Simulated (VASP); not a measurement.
Wanted: the native input for a VASP 6.6.1 run.

| Property | Result |
| --- | --- |
| Task | single point |
| Functional | PBEsol |
| Potentials or basis | VASP PAW PBE potentials, release 64 (Pb_d, Se) |
| Cutoff | 500 eV |
| k mesh | 2 × 2 × 2 |
| Occupations | fermi-dirac, width 0.02 eV |
| Spin | no spin polarisation |
| Dipole correction | no |
| Further INCAR settings | ALGO = Normal; EDIFF = 1e-06; NBANDS = 20 |

The structure of PbSe2 lies in POSCAR:

```
PbSe2
1.0
    2.0150468105      1.1633878185      5.7137171054
   -2.0150468105      1.1633878185      5.7137171054
    0.0000000000     -2.3267756369      5.7137171054
Pb Se
1 2
Direct
    0.0000000000      0.0000000000      0.0000000000
    0.2362761241      0.2362761241      0.2362761241
    0.7637238759      0.7637238759      0.7637238759
```

These files were run (other wordings do the same):

INCAR

```
SYSTEM = PbSe2
PREC     = Accurate       ! precision mode
ENCUT    = 500            ! plane-wave cutoff, eV
EDIFF    = 1E-6           ! SCF threshold, eV
ISMEAR   = -1             ! smearing method
SIGMA    = 0.02           ! smearing width, eV
LREAL    = .FALSE.        ! projectors in reciprocal space
LASPH    = .TRUE.         ! aspherical terms in the spheres
NELM     = 120            ! most SCF steps
ALGO     = Normal         ! electronic algorithm
ISIF     = 2              ! what is computed and relaxed
LWAVE    = .FALSE.        ! write WAVECAR
LCHARG   = .TRUE.         ! write CHGCAR
GGA      = PS             ! functional
LELF     = .TRUE.         ! ELF
LVHAR    = .TRUE.       
NBANDS   = 20             ! bands
GGA_COMPAT= .FALSE.
```

KPOINTS

```
regular mesh
0
G
  2 2 2
  0 0 0
```

Potentials or basis: VASP PAW PBE potentials, release 64 (Pb_d, Se).

Command:

```console
$ cat potpaw_PBE.64/Pb_d/POTCAR potpaw_PBE.64/Se/POTCAR > POTCAR
$ mpirun -np 1 vasp_std > vasp.out
```

Results of the run:

- Pressure: 3.8 GPa
- Largest force: 1.054 eV/Å
- Band gap on the k mesh: zero (bands 13 and 14 overlap by 0.31 eV)

Caveat: the k points lie up to 0.92 Å⁻¹ apart, too coarse for converged energies, forces and pressures; semilocal functionals underestimate gaps, and a narrow one can read as zero; the PAW data sets were made with another functional, which shifts forces and pressure a little; spin-orbit coupling is left out, which moves the levels of the heavy elements.

Wall time 14 s on 1 thread of Intel Xeon 8481C, with other jobs on the host, peak memory 0.31 GiB.
